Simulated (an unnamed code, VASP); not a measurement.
Two plane-wave programs on SiNi2

The input POSCAR:

```
SiNi2
1.0
    3.9275886859      0.0000000000      0.0000000000
   -1.9637943430      3.4013915776      0.0000000000
    0.0000000000      0.0000000000      5.0746155057
Si Ni
2 4
Direct
    0.3333333333      0.6666666667      0.7500000000
    0.6666666667      0.3333333333      0.2500000000
    0.0000000000      0.0000000000      0.0000000000
    0.0000000000      0.0000000000      0.5000000000
    0.3333333333      0.6666666667      0.2500000000
    0.6666666667      0.3333333333      0.7500000000
```

File INCAR.step1:

```
PREC = Accurate
ENCUT = 520
ISMEAR = 0
SIGMA = 0.15
LREAL = False
LASPH = True
NELM = 60
NBANDS = 33
GGA = PE
ALGO = Normal
EDIFF = 1E-4
LWAVE = True
LCHARG = False
```

INCAR.step2

```
PREC = Accurate
ENCUT = 520
EDIFF = 1E-7
ISMEAR = 0
SIGMA = 0.15
LREAL = False
LASPH = True
NELM = 60
ALGO = Normal
ISIF = 2
LWAVE = False
LCHARG = False
METAGGA = R2SCAN
LMIXTAU = True
NBANDS = 33
ISTART = 1
```

The input KPOINTS:

```
Automatic mesh
0
Gamma
  12 12 10
```

Input for the unnamed code:

```yaml
crystal:
  lattice:
    - [3.9275886859, 0.0, 0.0]
    - [-1.963794343, 3.4013915776, 0.0]
    - [0.0, 0.0, 5.0746155057]
  atoms:
    - { symbol: Si, position: [0.3333333333, 0.6666666667, 0.75] }
    - { symbol: Si, position: [0.6666666667, 0.3333333333, 0.25] }
    - { symbol: Ni, position: [0.0, 0.0, 0.0] }
    - { symbol: Ni, position: [0.0, 0.0, 0.5] }
    - { symbol: Ni, position: [0.3333333333, 0.6666666667, 0.25] }
    - { symbol: Ni, position: [0.6666666667, 0.3333333333, 0.75] }
basis:
  ecutwfc: 500
kpoints:
  mp_grid: { grid: [12, 12, 10] }
hamiltonian:
  xc: r2scan
scf:
  occupations: { method: gaussian, width: 0.15 }
output:
  forces: true
  stress: true
  eigenvalues: true
```

Change from the starting cell: strain +0.015 along x and y, +0.030 along z, atoms carried along.

Alike in both runs: task single point; functional r2SCAN; k mesh 12 × 12 × 10; occupations gaussian, width 0.15 eV; no spin polarisation.

```csv
,VASP,unnamed code
version,VASP 6.6.1,unnamed code
potentials or method,"VASP PAW PBE potentials, release 64 (Si, Ni)","scalar-relativistic, plane waves, PAW"
plane-wave cutoff (eV),520,500
valence electrons in the cell,48,80
```

```csv
,VASP,unnamed code,unnamed code less VASP
gap on the k mesh at the Fermi level (eV),none,none,-
pressure (GPa),-11.1,-11.4,-0.30
"traceless stress, the component that is largest in VASP (GPa)",-0.78,-0.71,+0.064
```

VASP's potentials were made for PBE, not for r2SCAN. A gap of «none» marks a metal or a gap that the smearing closes. VASP's potentials hold 48 valence electrons a cell and the unnamed code's 80, so a difference there can come from the potentials and not from the codes.

Cost of the runs:

- unnamed code: 18 s of wall time on 2 threads of a virtual AMD Turin (Zen 5), started by `dft run input.yaml --threads 2 --pin off --max-ram 5120MiB --backend cpu --events-out ev --progress --plain --runs-dir out`.

Each time is that of a single run on a host shared with other jobs, which can slow it. A run may also have computed things that aren't shown. The unnamed code was a development build. These times show the scale of the cost.
